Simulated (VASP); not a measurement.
Wanted: the native input for a VASP 6.6.1 run.

| Quantity | Value |
| --- | --- |
| Task | single point |
| Functional | PBE |
| Potentials or basis | VASP PAW PBE potentials, release 64 (Zr_sv, Cl) |
| Cutoff | 500 eV |
| k mesh | 4 × 4 × 4 |
| Occupations | gaussian, width 0.2 eV |
| Spin | no spin polarisation |
| Dipole correction | no |
| Further INCAR settings | ALGO = Normal; EDIFF = 1e-06; NBANDS = 36 |

The structure of Zr4Cl lies in POSCAR:

```
Zr4Cl
1.0
    4.8352915544      0.0000000000      0.0000000000
    0.0000000000      4.8352915544      0.0000000000
    0.0000000000      0.0000000000      4.8352915544
Zr Cl
4 1
Direct
    0.5000000000      0.0000000000      0.0000000000
    0.0000000000      0.5000000000      0.0000000000
    0.0000000000      0.0000000000      0.5000000000
    0.5000000000      0.5000000000      0.5000000000
    0.0000000000      0.0000000000      0.0000000000
```

The cell was generated, and may not be a known phase.

These files were run (other wordings do the same):

INCAR

```
PREC = Accurate ; ENCUT = 500
EDIFF = 1E-6 ; ISMEAR = 0
SIGMA = 0.2 ; LREAL = F
LASPH = T ; NELM = 120
ALGO = Normal ; ISIF = 2
LWAVE = F ; LCHARG = F
GGA = PE ; NBANDS = 36
GGA_COMPAT = F
```

KPOINTS

```
regular mesh
0
Gamma
  4 4 4
```

Potentials or basis: VASP PAW PBE potentials, release 64 (Zr_sv, Cl).

Command:

```sh
$ cat potpaw_PBE.64/Zr_sv/POTCAR potpaw_PBE.64/Cl/POTCAR > POTCAR
$ mpirun -np 1 vasp_std > vasp.out
```

It gave:

The pressure is -0.3 GPa. The band gap on the k mesh is zero (an odd number of electrons rules out a gap without spin polarisation).

Run time: 46 s on 1 thread of Intel Xeon 8481C, on a shared host, peak memory 0.21 GiB.
